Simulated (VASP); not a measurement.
# H4C16Cl3 in VASP: a series of runs, part 2 of 2

VASP 6.6.1. Earlier steps stand in the parts before.

### 3 Single point, PBE

File INCAR:

```
  ALGO = Normal
  EDIFF = 1E-6
  ENCUT = 520
  GGA = PE
  GGA_COMPAT = False
  ISIF = 2
  ISMEAR = -1
  LASPH = True
  LCHARG = False
  LREAL = False
  LWAVE = False
  NBANDS = 62
  NELM = 120
  NELMDL = -8
  PREC = Accurate
  SIGMA = 0.02
```

File KPOINTS:

```
k-points
0
Gamma
  3 3 1
```

File POSCAR:

```
H4C16Cl3
1.0
    5.0487420000      0.0000000000      0.0000000000
    2.5243710000      4.3723390000      0.0000000000
    0.0000000000      0.0000000000     18.4864260000
H C Cl
4 16 3
Direct
    0.1666721879      0.1666613682      0.0540937442
    0.6666779319      0.1666613682      0.0540937442
    0.1666715721      0.6666683439      0.0540937442
    0.6666575092      0.6666683439      0.0540937442
    0.1666721879      0.1666613682      0.1135968629
    0.6666779319      0.1666613682      0.1135968629
    0.1666715721      0.6666683439      0.1135968629
    0.6666575092      0.6666683439      0.1135968629
   -0.1666613682      0.3333227364      0.1414713693
    0.3333443758      0.3333227364      0.1414713693
   -0.1666619840      0.8333297121      0.1414713693
    0.3333437600      0.8333297121      0.1414713693
   -0.1592571729      0.3224361149      0.2258792478
    0.3382421399      0.3123957223      0.2228121325
   -0.1603244158      0.8268343328      0.2291086444
    0.3244072666      0.8141637691      0.2283242851
   -0.0098761155      0.0084622899      0.2466133800
    0.5004981905     -0.0049858897      0.2501024265
    0.0056582846      0.4829451696      0.2525204169
    0.4945578180      0.4846376276      0.2514655889
    0.4930064118     -0.0024014606      0.3484773098
    0.0246646531      0.4867646356      0.3505491002
    0.5024072331      0.5016994336      0.3509548033
```

Potentials or basis: VASP PAW PBE potentials, release 64 (H, C, Cl).

Started as:

```console
$ cat potpaw_PBE.64/H/POTCAR potpaw_PBE.64/C/POTCAR potpaw_PBE.64/Cl/POTCAR > POTCAR
$ mpirun -np 1 vasp_std > vasp.out
```

OUTCAR:

```text
EDIFF = 1E-6
   ENCUT = 520
   GGA = PE
   ISIF = 2
   ISMEAR = -1
   LASPH = True
   LREAL = False
   NELM = 120
   NELMDL = -8
   PREC = Accurate

 ion  position               nearest neighbor table
   1  0.167  0.167  0.054-   5 1.10
   2  0.667  0.167  0.054-   6 1.10
   3  0.167  0.667  0.054-   7 1.10
   4  0.667  0.667  0.054-   8 1.10
   5  0.167  0.167  0.114-   1 1.10  12 1.55   9 1.55  10 1.55
   6  0.667  0.167  0.114-   2 1.10   9 1.55  11 1.55  10 1.55
   7  0.167  0.667  0.114-   3 1.10  11 1.55  12 1.55  10 1.55
   8  0.667  0.667  0.114-   4 1.10  12 1.55  11 1.55   9 1.55
   9  0.833  0.333  0.141-   6 1.55   5 1.55   8 1.55  13 1.56
  10  0.333  0.333  0.141-  14 1.51   6 1.55   5 1.55   7 1.55
  11  0.833  0.833  0.141-   6 1.55   7 1.55   8 1.55  15 1.62
  12  0.333  0.833  0.141-   8 1.55   5 1.55   7 1.55  16 1.61
  13  0.841  0.322  0.226-  17 1.43  19 1.51   9 1.56  20 1.59
  14  0.338  0.312  0.223-  18 1.48  10 1.51  20 1.53  19 1.55
  15  0.840  0.827  0.229-  17 1.49  18 1.53  19 1.56  11 1.62
  16  0.324  0.814  0.228-  20 1.50  17 1.51  12 1.61  18 1.61
  17  0.990  0.008  0.247-  13 1.43  15 1.49  16 1.51
  18  0.500  0.995  0.250-  14 1.48  15 1.53  16 1.61  21 1.82
  19  0.006  0.483  0.253-  13 1.51  14 1.55  15 1.56  22 1.82
  20  0.495  0.485  0.251-  16 1.50  14 1.53  13 1.59  23 1.84
  21  0.493  0.998  0.348-  18 1.82  22 2.42  23 2.48  23 2.57  22 2.63
  22  0.025  0.487  0.351-  19 1.82  21 2.42  23 2.45  23 2.60  21 2.63
  23  0.502  0.502  0.351-  20 1.84  22 2.45  21 2.48  21 2.57  22 2.60

  LATTYP: Found a hexagonal cell.
 ALAT       =     5.0487421480
 C/A-ratio  =     3.6615904434

  Lattice vectors:

 A1 = (  -2.5243710000,  -4.3723390000,   0.0000000000)
 A2 = (   5.0487420000,   0.0000000000,   0.0000000000)
 A3 = (   0.0000000000,   0.0000000000,  18.4864260000)

Analysis of symmetry for initial positions (statically):
=====================================================================
 Subroutine PRICEL returns:
[... 168 lines left out ...]
  Thomas-Fermi vector in A             =   2.116726
   LORBIT       =      0    0 simple, 1 ext, 2 COOP (PROOUT), +10 PAW based schemes
   GGA     = PE    functional components
   LHFCALC =     F    Hartree Fock is set to
   AEXX    =    0.0000 exact exchange contribution
   IVDW    =     0    specifies the selected vdW correction
   LEPSILON=     F    determine dielectric tensor
   LRPA    =     F    only Hartree local field effects (RPA)
 non-spin polarized calculation
  energy-cutoff  :      520.00
  volume of cell :      408.08
 maximum number of plane-waves:     11049
 NGX is ok and might be reduce to    40
   NGX = 19   NGY = 19   NGZ = 69

 number of electron      88.9999999 magnetization

 Free energy of the ion-electron system (eV)
  ---------------------------------------------------
  ext. energy  EPLUGINS =         0.00000000
  ---------------------------------------------------
  free energy    TOTEN  =      -157.74157967 eV

  energy without entropy =     -157.72723034  energy(sigma->0) =     -157.73440500

 E-fermi :   1.8508     XC(G=0):  -5.3226

 val. band max:        1.8264205190   @ k =   0.3333   0.3333   0.0000
 cond. band min:       1.8844238274   @ k =  -0.3333   0.3333   0.0000
 fundamental gap:      0.0580033084
 Fermi energy:         1.8508043516

 k-point     1 :       0.0000    0.0000    0.0000
  band No.  band energies     occupation
      1     -20.4456      2.00000
      2     -18.5457      2.00000
      3     -16.3864      2.00000
      4     -15.8797      2.00000
      5     -15.7872      2.00000
      6     -15.2429      2.00000
[... 284 lines left out ...]
     55       7.0997      0.00000
     56       7.2100      0.00000
 [bands above 56 left out]

------------------------ aborting loop because EDIFF is reached ----------------------------------------

  FORCE on cell =-STRESS in cart. coord.  units (eV):
  Direction    XX          YY          ZZ          XY          YZ          ZX
  --------------------------------------------------------------------------------------
  -------------------------------------------------------------------------------------
  Total       21.6573183     22.3874291     -0.1241154      0.6424954      0.5024527      0.8666059
  in kB       85.0286532     87.8951364     -0.4872885      2.5224971      1.9726764      3.4023757
  external PRESSURE =      57.4788337 kB  Pullay stress =       0.0000000 kB

 VOLUME and BASIS-vectors are now :
 -----------------------------------------------------------------------------
  energy-cutoff  :      520.00
  volume of cell :      408.08
      direct lattice vectors                 reciprocal lattice vectors
     5.048742000  0.000000000  0.000000000     0.198069143 -0.114355268  0.000000000
     2.524371000  4.372339000  0.000000000     0.000000000  0.228710537  0.000000000
     0.000000000  0.000000000 18.486426000     0.000000000  0.000000000  0.054093744

 POSITION                                       TOTAL-FORCE (eV/Angst)
 -----------------------------------------------------------------------------------
      1.26220      0.72870      1.00000         0.002710     -0.045750     -0.166124
      3.78660      0.72870      1.00000        -0.007363     -0.005493     -0.154781
      2.52440      2.91490      1.00000        -0.040678     -0.096442     -0.193621
      5.04870      2.91490      1.00000        -0.017226     -0.000239     -0.404176
      1.26220      0.72870      2.10000        -0.140510     -0.144302      1.219046
      3.78660      0.72870      2.10000         0.140313     -0.142200      1.312402
[... 15 lines left out ...]
      1.35330      2.12830      6.48040        -2.096667      1.315262     -0.283697
      3.80300      2.19360      6.48790         0.568477     -1.009731     -0.495108
 -----------------------------------------------------------------------------------
    total drift:                                0.000463     -0.000324      0.001181

  FREE ENERGIE OF THE ION-ELECTRON SYSTEM (eV)
  ---------------------------------------------------
  free  energy   TOTEN  =      -157.7415796685 eV

  energy  without entropy=     -157.7272303407  energy(sigma->0) =     -157.73440500
```

OSZICAR:

```text
N       E                     dE             d eps       ncg     rms          rms(c)
DAV:   1     0.694539630847E+03    0.69454E+03   -0.39255E+04   620   0.121E+03
DAV:   2    -0.774001003329E+02   -0.77194E+03   -0.73923E+03   880   0.286E+02
DAV:   3    -0.165335064715E+03   -0.87935E+02   -0.86987E+02   760   0.989E+01
[... 24 lines left out ...]
DAV:  28    -0.157741564273E+03   -0.29838E-04   -0.21277E-06   482   0.516E-03    0.266E-03
DAV:  29    -0.157741572662E+03   -0.83894E-05   -0.40313E-07   504   0.247E-03    0.258E-03
DAV:  30    -0.157741577410E+03   -0.47479E-05   -0.24520E-07   488   0.162E-03    0.953E-04
DAV:  31    -0.157741578986E+03   -0.15757E-05   -0.84442E-08   496   0.126E-03    0.120E-03
DAV:  32    -0.157741579668E+03   -0.68256E-06   -0.39016E-08   496   0.744E-04
   1 F= -.15774158E+03 E0= -.15773441E+03  d E =-.143493E-01
```

stdout:

```text
POSCAR found type information on POSCAR H C Cl
 POSCAR found :  3 types and      23 ions
 scaLAPACK will be used
 -----------------------------------------------------------------------------
|                                                                             |
|                                                                             |
|     You have a (more or less) 'large supercell' and for larger cells it     |
|     might be more efficient to use real-space projection operators.         |
|     Therefore, try LREAL= Auto in the INCAR file.                           |
|     Mind: For very accurate calculation, you might also keep the            |
|     reciprocal projection scheme (i.e. LREAL=.FALSE.).                      |
|                                                                             |
 -----------------------------------------------------------------------------

 LDA part: xc-table for (Slater+PW92), standard interpolation
 POSCAR, INCAR and KPOINTS ok, starting setup
 FFT: planning ... GRIDC
 FFT: planning ... GRID_SOFT
 FFT: planning ... GRID
 WAVECAR not read
 entering main loop
```

Wall time 12 min (1 thread of AMD EPYC 7R13, shared host); peak memory 0.52 GiB.

Results:

```yaml
Free_energy: -157.7416 eV
Largest_force: 4.207 eV/Å
Band_gap_on_the_k_mesh: zero (an odd number of electrons rules out a gap without spin polarisation)
```

Forces on the atoms (eV/Å):
```
H    0.003 -0.046 -0.166
H   -0.007 -0.005 -0.155
H   -0.041 -0.096 -0.194
H   -0.017  0.000 -0.404
C   -0.141 -0.144  1.219
C    0.140 -0.142  1.312
C   -0.021  0.178  1.234
C    0.004  0.025  0.915
C    0.126  0.613 -1.436
C   -0.184 -0.428 -1.964
C   -0.448 -0.653 -0.734
C   -0.067 -0.941 -0.806
C   -1.599  0.969 -0.168
C    0.072  1.932  1.929
C   -0.324  0.679 -1.734
C    1.491  2.991 -1.549
C    0.393 -3.768  1.828
C   -0.960 -2.955  1.105
C    0.393  1.529  0.089
C    1.593  0.556  0.553
Cl   1.122 -0.597 -0.096
Cl  -2.097  1.315 -0.284
Cl   0.568 -1.010 -0.495
```

Caveat: the k points lie up to 0.48 Å⁻¹ apart, too coarse for converged energies and pressures of a metal; an odd number of electrons without spin polarisation forces a metal; a magnetic or distorted state may lie lower.
